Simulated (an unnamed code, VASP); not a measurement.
Two plane-wave programs on Ge

```
CELL_PARAMETERS angstrom
-2.52891 2.53232 1.39074
2.53232 -2.52891 1.39074
2.54325 2.54325 -1.38448
ATOMIC_POSITIONS crystal
Ge 0.99990 0.00010 0.00000
Ge 0.75010 0.24990 0.50000
```

Alike in both runs: task single point; functional LDA; k mesh 14 × 14 × 10; occupations fermi-dirac, width 0.1 eV; no spin polarisation.

```csv
,VASP,unnamed code
version,VASP 6.6.1,unnamed code
potentials or method,"VASP PAW LDA potentials, release 64 (Ge_d)","plane waves (420 eV) with PAW, scalar-relativistic"
plane-wave cutoff (eV),500,420
valence electrons in the cell,28,28
```

The unnamed code gave:

```
pressure (GPa)                                                : 0.0
traceless stress, the component that is largest in VASP (GPa) : 0.51
```

Question: Estimate VASP's values.

Answer: Pressure (GPa): -0.1; traceless stress, the component that is largest in VASP (GPa): 0.52.

The unnamed code warns that its potentials were made for another functional, while VASP's fit it. LDA's correlation is that of Perdew and Zunger in VASP and of Perdew and Wang (1992) in the unnamed code.
